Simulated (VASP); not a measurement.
Input of a VASP 6.6.1 run:

The input POSCAR:

```
AlN
1.0
    3.1285881400      0.0000000000      0.0000000000
   -1.5642940700      2.7094368000      0.0000000000
    0.0000000000      0.0000000000      5.0169550000
Al N
2 2
Direct
    0.6666666700      0.3333333300      0.4992870000
    0.3333333300      0.6666666700      0.9992870000
    0.6666666700      0.3333333300      0.8807130000
    0.3333333300      0.6666666700      0.3807130000
```

INCAR.step1

```
SYSTEM = AlN
ALGO = Normal ; EDIFF = 1E-4
ENCUT = 600 ; GGA = PE
ISMEAR = 0 ; LASPH = .True.
LCHARG = .False. ; LREAL = .False.
LWAVE = .True. ; NELM = 60
PREC = Accurate ; SIGMA = 0.02
```

INCAR.step2

```
SYSTEM = AlN
ALGO = Normal ; EDIFF = 1E-6
EDIFFG = -0.005 ; ENCUT = 600
IBRION = 2 ; ISIF = 3
ISMEAR = 0 ; ISTART = 1
LASPH = .True. ; LCHARG = .False.
LMIXTAU = .True. ; LREAL = .False.
LWAVE = .False. ; METAGGA = R2SCAN
NELM = 60 ; NSW = 100
PREC = Accurate ; SIGMA = 0.02
```

File KPOINTS:

```
k-points
0
Gamma
  12 12 6
  0 0 0
```

Potentials or basis: VASP PAW PBE potentials, release 64 (Al, N).

Launch:

```sh
$ cat potpaw_PBE.64/Al/POTCAR potpaw_PBE.64/N/POTCAR > POTCAR
$ cp INCAR.step1 INCAR
$ mpirun -np 1 vasp_std > vasp.out
$ cp INCAR.step2 INCAR
$ mpirun -np 1 vasp_std > vasp.out
```

**Question.** What does it give for the space group after relaxing (to 0.1 Å)?

**Answer.** P6_3mc (No. 186).

**Question.** Predict the relaxed cell.

**Answer.** a = 3.105 Å, b = 3.105 Å, c = 4.976 Å, α = 90.00°, β = 90.00°, γ = 120.00°.

**Question.** Estimate the band gap on the k mesh.

**Answer.** 4.93 eV.

The path:
```tsv
step	energy change (eV)	largest force (eV/Å)	pressure (GPa)	volume (Å³)
1	0.0000	0.0025	-4.71	42.53
2	-0.0001	0.0119	4.97	40.63
3	-0.0145	0.0049	-0.07	41.57
4	-0.0145	0.0051	0.02	41.55
5	-0.0145	0.0081	0.03	41.55
6	-0.0145	0.0089	0.03	41.55
7	-0.0145	0.0041	-0.02	41.55
```

Caveat: the PAW data sets were made with another functional, which shifts forces and pressure a little. A k mesh can miss the band edges.

A run of the r2SCAN cell relaxation behind this (4 atoms in its input) took 5.9 min (wall time) on one MPI rank of Intel Xeon 6975P-C (Granite Rapids). The host was shared with other jobs, which can slow a run.
